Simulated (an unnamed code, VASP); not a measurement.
# MoS2: VASP beside the unnamed code

INCAR

```
PREC     = Accurate       # precision mode
ENCUT    = 520            # plane-wave cutoff, eV
EDIFF    = 1E-6           # SCF threshold, eV
ISMEAR   = -1             # smearing method
SIGMA    = 0.1            # smearing width, eV
LREAL    = F              # projectors in reciprocal space
LASPH    = T              # aspherical terms in the spheres
NELM     = 60             # most SCF steps
ALGO     = Normal         # electronic algorithm
ISIF     = 2              # what is computed and relaxed
LWAVE    = F              # write WAVECAR
LCHARG   = F              # write CHGCAR
NBANDS   = 20             # bands
```

File KPOINTS:

```
Automatic mesh
0
Gamma
  11 11 11
```

The input POSCAR:

```
MoS2
1.0
    1.5420395840      0.8902971130      5.9473777546
   -1.5420395840      0.8902971130      5.9473777546
    0.0000000000     -1.7805942261      5.9473777546
Mo S
1 2
Direct
    0.0000000000      0.0000000000      0.0000000000
    0.7500000000      0.7500000000      0.7500000000
    0.2500000000      0.2500000000      0.2500000000
```

Input for the unnamed code:

```yaml
crystal:
  lattice:
    - [1.542039583969996, 0.8902971130436524, 5.947377754561826]
    - [-1.542039583969996, 0.8902971130436524, 5.947377754561826]
    - [0.0, -1.7805942260873049, 5.947377754561826]
  atoms:
    - { symbol: Mo, position: [0.0, 0.0, 0.0] }
    - { symbol: S, position: [0.75, 0.75, 0.75] }
    - { symbol: S, position: [0.25, 0.25, 0.25] }
basis:
  ecutwfc: 450.0
kpoints:
  mp_grid:
    grid: [11, 11, 11]
hamiltonian:
  xc: lda
scf:
  occupations:
    method: fermi_dirac
output:
  stress: true
```

Alike in both runs: task single point; functional LDA; k mesh 11 × 11 × 11; no spin polarisation.

```csv
,VASP,unnamed code
version,VASP 6.6.1,unnamed code
potentials or method,"VASP PAW LDA potentials, release 64 (Mo_sv, S), cutoff 520 eV","plane waves, PAW"
occupations,"fermi-dirac, width 0.1 eV",fermi-dirac
valence electrons in the cell,26,26
```

|  | VASP | unnamed code | unnamed code less VASP |
| --- | --- | --- | --- |
| pressure (GPa) | 15.6 | 15.4 | -0.14 |
| traceless stress, the component that is largest in VASP (GPa) | 4.64 | 4.63 | -0.012 |

LDA's correlation is that of Perdew and Zunger in VASP and of Perdew and Wang (1992) in the unnamed code.
